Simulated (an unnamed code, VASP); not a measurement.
## Two plane-wave programs on SiO2

File INCAR:

```
SYSTEM = SiO2
ALGO = Normal ; EDIFF = 1E-6
ENCUT = 520 ; GGA = PE
ISIF = 2 ; ISMEAR = 0
LASPH = .True. ; LCHARG = .False.
LREAL = .False. ; LWAVE = .False.
NBANDS = 25 ; NELM = 80
PREC = Accurate ; SIGMA = 0.05
```

The input KPOINTS:

```
k-points
0
Gamma
  6 6 10
  0 0 0
```

File POSCAR:

```
SiO2
1.0
    4.1100950855      0.0000000000      0.0000000000
    0.0000000000      4.1100950855      0.0000000000
    0.0000000000      0.0000000000      2.8569270939
Si O
2 4
Direct
    0.5000000000      0.5000000000      0.5000000000
    0.0000000000      0.0000000000      0.0000000000
    0.6930127928      0.6930127928      0.0000000000
    0.1930127928      0.8069872072      0.5000000000
    0.3069872072      0.3069872072      0.0000000000
    0.8069872072      0.1930127928      0.5000000000
```

Input for the unnamed code:

```yaml
crystal:
  lattice:
    - [4.1100950855, 0.0, 0.0]
    - [0.0, 4.1100950855, 0.0]
    - [0.0, 0.0, 2.8569270939]
  atoms:
    - { symbol: Si, position: [0.5, 0.5, 0.5] }
    - { symbol: Si, position: [0.0, 0.0, 0.0] }
    - { symbol: O, position: [0.6930127928, 0.6930127928, 0.0] }
    - { symbol: O, position: [0.1930127928, 0.8069872072, 0.5] }
    - { symbol: O, position: [0.3069872072, 0.3069872072, 0.0] }
    - { symbol: O, position: [0.8069872072, 0.1930127928, 0.5] }
basis:
  ecutwfc: 520.0
kpoints:
  mp_grid: { grid: [6, 6, 10] }
hamiltonian:
  xc: pbe
  pseudopotentials: { kind: paw, paw: { folder: soft_1 } }
scf:
  occupations: { method: gaussian, width: 0.05 }
output:
  forces: true
  stress: true
  eigenvalues: true
```

Alike in both runs: task single point; functional PBE; k mesh 6 × 6 × 10; occupations gaussian, width 0.05 eV; no spin polarisation.

```csv
,VASP,unnamed code
version,VASP 6.6.1,unnamed code
potentials or method,"VASP PAW PBE potentials, release 64 (Si, O)","scalar-relativistic, plane waves, PAW"
plane-wave cutoff (eV),520,520
valence electrons in the cell,32,32
```

|  | VASP | unnamed code | unnamed code less VASP |
| --- | --- | --- | --- |
| gap on the k mesh at the Fermi level (eV) | 4.64 | 4.66 | +0.019 |
| least direct gap on the mesh (eV) | 4.64 | 4.66 | +0.019 |
| pressure (GPa) | -2.5 | -2.7 | -0.24 |
| traceless stress, the component that is largest in VASP (GPa) | -23.29 | -23.49 | -0.204 |
| rms of the force components (eV/Å) | 0.285 | 0.286 | +0.0013 |

Atom by atom the forces differ by 0.001 eV/Å (rms over components).

How long it took:

|  | unnamed code | VASP |
| --- | --- | --- |
| wall time | 5.3 s | not given |
| run on | 2 threads | 1 core |
| processor | Arm Neoverse N1 | AMD EPYC 9R45 (Zen 5) |
| launch command | `dft run input.yaml --threads 2 --pin off --max-ram 4096MiB --backend cpu --events-out ev --progress --plain --runs-dir out` | `mpirun -np 1 vasp_std > vasp.out` |

Each run was timed once on a shared host, so it is rough. A run may also have computed things that aren't shown. The unnamed code was a development build. These times show the scale of the cost.
